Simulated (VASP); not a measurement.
# Sc (Fm-3m) in VASP: further runs, part 2 of 2

VASP 6.6.1. The steps go on from the part before.

## Step 4: Single point, PBEsol (strain +0.015 along x and y, +0.015 along z)

INCAR

```
SYSTEM = Sc
  ALGO = Normal
  EDIFF = 1E-7
  ENCUT = 520
  GGA = PS
  ISIF = 2
  ISMEAR = 0
  LASPH = .True.
  LCHARG = .True.
  LELF = .True.
  LREAL = .False.
  LVHAR = .True.
  LWAVE = .False.
  NBANDS = 12
  NELM = 100
  PREC = Accurate
  SIGMA = 0.15
```

KPOINTS

```
k-points
0
Gamma
  18 18 18
  0 0 0
```

POSCAR

```
Sc
1.0
    0.0000000000      2.3045575000      2.3045575000
    2.3045575000      0.0000000000      2.3045575000
    2.3045575000      2.3045575000      0.0000000000
Sc
1
Direct
    0.0000000000      0.0000000000      0.0000000000
```

Potentials or basis: VASP PAW PBE potentials, release 64 (Sc_sv).

Launch:

```bash
$ cat potpaw_PBE.64/Sc_sv/POTCAR > POTCAR
$ mpirun -np 1 vasp_std > vasp.out
```

OUTCAR:

```text
SYSTEM = Sc
   EDIFF = 1E-7
   ENCUT = 520
   GGA = PS
   ISIF = 2
   ISMEAR = 0
   LASPH = .True.
   LREAL = .False.
   NELM = 100
   PREC = Accurate

 ion  position               nearest neighbor table
   1  0.000  0.000  0.000-

  LATTYP: Found a face centered cubic cell.
 ALAT       =     4.6091150000

  Lattice vectors:

 A1 = (   0.0000000000,   2.3045575000,   2.3045575000)
 A2 = (   2.3045575000,   0.0000000000,   2.3045575000)
 A3 = (   2.3045575000,   2.3045575000,   0.0000000000)

Analysis of symmetry for initial positions (statically):
=====================================================================
 Subroutine PRICEL returns:
 Original cell was already a primitive cell.

 Routine SETGRP: Setting up the symmetry group for a
 face centered cubic supercell.

 Subroutine GETGRP returns: Found 48 space group operations
 (whereof 48 operations were pure point group operations)
 out of a pool of 48 trial point group operations.

The static configuration has the point symmetry O_h .

Analysis of symmetry for dynamics (positions and initial velocities):
=====================================================================
 Subroutine PRICEL returns:
 Original cell was already a primitive cell.

 Routine SETGRP: Setting up the symmetry group for a
 face centered cubic supercell.

 Subroutine GETGRP returns: Found 48 space group operations
 (whereof 48 operations were pure point group operations)
 out of a pool of 48 trial point group operations.

The dynamic configuration has the point symmetry O_h .

 Subroutine INISYM returns: Found 48 space group operations
 (whereof 48 operations are pure point group operations),
 and found     1 'primitive' translations

----------------------------------------------------------------------------------------

                                     Primitive cell
[... 108 lines left out ...]
     AMIX     =   0.40;   BMIX     =  1.00
     AMIX_MAG =   1.60;   BMIX_MAG =  1.00
  volume/ion in A,a.u.               =      24.48       165.19
  Fermi-wavevector in a.u.,A,eV,Ry     =   1.253934  2.369593 21.393143  1.572352
  Thomas-Fermi vector in A             =   2.387764
   LORBIT       =      0    0 simple, 1 ext, 2 COOP (PROOUT), +10 PAW based schemes
   GGA     = PS    functional components
   LHFCALC =     F    Hartree Fock is set to
   AEXX    =    0.0000 exact exchange contribution
   IVDW    =     0    specifies the selected vdW correction
   LEPSILON=     F    determine dielectric tensor
   LRPA    =     F    only Hartree local field effects (RPA)
 non-spin polarized calculation
 Gauss-broadening in eV      SIGMA  =   0.15
  energy-cutoff  :      520.00
  volume of cell :       24.48
 maximum number of plane-waves:       680
   NGX = 13   NGY = 13   NGZ = 13

 number of electron      10.9999998 magnetization

 Free energy of the ion-electron system (eV)
  ---------------------------------------------------
  ext. energy  EPLUGINS =         0.00000000
  ---------------------------------------------------
  free energy    TOTEN  =        -6.56497634 eV

  energy without entropy =       -6.54290593  energy(sigma->0) =       -6.55394113

 E-fermi :   3.6743     XC(G=0): -10.0159

 val. band max:        3.6725840059   @ k =  -0.4444   0.3333   0.1667
 cond. band min:       3.6754829783   @ k =   0.4444   0.1667   0.0000
 fundamental gap:      0.0028989724
 Fermi energy:         3.6743478293

 k-point     1 :       0.0000    0.0000    0.0000
  band No.  band energies     occupation
      1     -45.5303      2.00000
      2     -24.0289      2.00000
      3     -24.0289      2.00000
      4     -24.0289      2.00000
      5      -1.5369      2.00000
      6       5.2604      0.00000
      7       5.2604      0.00000
      8       5.2604      0.00000
      9       6.6549      0.00000
     10       6.6549      0.00000
     11      16.2372      0.00000
     12      19.6226      0.00000
[... 331 lines left out ...]
 k-point    24 :      -0.2222    0.0556    0.0000
  band No.  band energies     occupation
      1     -45.4998      2.00000
      2     -24.2269      2.00000
      3     -24.0677      2.00000
      4     -24.0502      2.00000
      5      -0.1089      2.00000
      6       4.4254      0.00000
      7       5.4319      0.00000
      8       5.5347      0.00000
      9       6.4725      0.00000
     10       6.8779      0.00000
     11      14.3715      0.00000
     12      16.7857      0.00000

 [... further k-points ...]
[... 5 lines left out ...]
  --------------------------------------------------------------------------------------
  -------------------------------------------------------------------------------------
  Total       -0.2803025     -0.2803025     -0.2803025      0.0000000      0.0000000     -0.0000000
  in kB      -18.3461486    -18.3461486    -18.3461486      0.0000000      0.0000000     -0.0000000
  external PRESSURE =     -18.3461486 kB  Pullay stress =       0.0000000 kB

 VOLUME and BASIS-vectors are now :
 -----------------------------------------------------------------------------
  energy-cutoff  :      520.00
  volume of cell :       24.48
      direct lattice vectors                 reciprocal lattice vectors
     0.000000000  2.304557500  2.304557500    -0.216961391  0.216961391  0.216961391
     2.304557500  0.000000000  2.304557500     0.216961391 -0.216961391  0.216961391
     2.304557500  2.304557500  0.000000000     0.216961391  0.216961391 -0.216961391

 POSITION                                       TOTAL-FORCE (eV/Angst)
 -----------------------------------------------------------------------------------
      0.00000      0.00000      0.00000         0.000000      0.000000      0.000000
 -----------------------------------------------------------------------------------
    total drift:                               -0.000000      0.000000      0.000000

  FREE ENERGIE OF THE ION-ELECTRON SYSTEM (eV)
  ---------------------------------------------------
  free  energy   TOTEN  =        -6.5649763354 eV

  energy  without entropy=       -6.5429059263  energy(sigma->0) =       -6.55394113
```

OSZICAR:

```text
N       E                     dE             d eps       ncg     rms          rms(c)
DAV:   1     0.723599478413E+02    0.72360E+02   -0.50669E+03  4688   0.894E+02
DAV:   2    -0.589701620331E+01   -0.78257E+02   -0.76752E+02  4688   0.279E+02
DAV:   3    -0.731376690325E+01   -0.14168E+01   -0.13895E+01  6316   0.495E+01
DAV:   4    -0.733594720914E+01   -0.22180E-01   -0.22136E-01  5852   0.490E+00
DAV:   5    -0.733632130651E+01   -0.37410E-03   -0.37409E-03  6268   0.606E-01    0.558E+00
DAV:   6    -0.665658772131E+01    0.67973E+00   -0.10203E+00  7080   0.143E+01    0.161E+00
DAV:   7    -0.657062428032E+01    0.85963E-01   -0.19916E-01  7428   0.604E+00    0.587E-01
DAV:   8    -0.656595861607E+01    0.46657E-02   -0.18089E-02  5620   0.196E+00    0.202E-01
DAV:   9    -0.656499448533E+01    0.96413E-03   -0.33155E-03  7044   0.817E-01    0.341E-02
DAV:  10    -0.656497886329E+01    0.15622E-04   -0.13027E-04  7184   0.148E-01    0.106E-02
DAV:  11    -0.656497624551E+01    0.26178E-05   -0.74281E-06  7236   0.396E-02    0.945E-04
DAV:  12    -0.656497633542E+01   -0.89918E-07   -0.42201E-08  3628   0.289E-03
   1 F= -.65649763E+01 E0= -.65539411E+01  d E =-.220704E-01
```

It took 14 s on 1 thread of Intel Xeon 6975P-C (Granite Rapids), shared host; peak memory 0.17 GiB.

Results:

- Free energy: -6.5650 eV
- Pressure: -1.8 GPa
- Band gap on the k mesh: zero (an odd number of electrons rules out a gap without spin polarisation)

Caveat: the cell differs from its parent crystal (strain +0.015 along x and y, +0.015 along z); the PAW data sets were made with another functional, which shifts forces and pressure a little.

## Step 5: The runs side by side

| cell | gap on the mesh (eV) | pressure (GPa) |
| --- | --- | --- |
| a = 3.115 Å, angles 60.0°, 1 atom | none | 6.3 |
| a = 3.163 Å, angles 60.0°, 1 atom | none | 3.2 |
| a = 3.259 Å, angles 60.0°, 1 atom | none | -1.8 |

Alike in all rows: task single point; level PBEsol; potentials or basis VASP PAW PBE potentials, release 64 (Sc_sv); no spin polarisation; k mesh 18 × 18 × 18; cutoff (eV) 520; smearing gaussian 0.15 eV.

Caveats: the PAW data sets were made with another functional, which shifts forces and pressure a little; the cell stands under pressure (at least some runs).

Absolute energies hang on the potentials; compare differences alone.

The gap in the log of VASP goes by the Fermi energy; the results here count the filled bands.